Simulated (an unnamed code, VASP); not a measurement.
AlIn3N4 in VASP and in the unnamed code

```xyz
8
Lattice="3.4297 0.0000 0.0000 -1.7148 2.9702 0.0000 0.0000 0.0000 11.2086" Properties=species:S:1:pos:R:3 pbc="T T T"
Al    0.0000    1.9801    0.0319
In    0.0000    1.9801    5.5988
In    1.7148    0.9901    2.6663
In    1.7148    0.9901    8.5369
N     0.0000    1.9801    1.8952
N     0.0000    1.9801    7.7546
N     1.7148    0.9901    4.8217
N     1.7148    0.9901   10.7270
```

Alike in both runs: task single point; functional PBE; k mesh 12 × 12 × 2; occupations fermi-dirac, width 0.02 eV; no spin polarisation.

|  | VASP | unnamed code |
| --- | --- | --- |
| version | VASP 6.6.1 | unnamed code |
| potentials or method | VASP PAW PBE potentials, release 64 (Al, In_d, N) | plane waves, PAW |
| plane-wave cutoff (eV) | 600 | 420 |
| valence electrons in the cell | 62 | 62 |

VASP gave:

```
pressure (GPa)                                                : 4.1
traceless stress, the component that is largest in VASP (GPa) : 0.10
rms of the force components (eV/Å)                            : 0.042
```

Q: Which values does the unnamed code return?

A: Pressure (GPa): 4.0; traceless stress, the component that is largest in VASP (GPa): 0.12; rms of the force components (eV/Å): 0.042.

Atom by atom the forces differ by 0.006 eV/Å (rms over components).

Time and hardware:

- unnamed code: 12 s of wall time on 2 threads of an AMD EPYC 7R13 (Zen 3), started by `dft run input.yaml --threads 2 --pin off --max-ram 29491MiB --backend cpu --events-out ev --progress --plain --runs-dir out`.

Each run was timed once on a host shared with other jobs, which can slow it. A time includes anything else that the run computed. The unnamed code was a development build. These times show the scale of the cost.
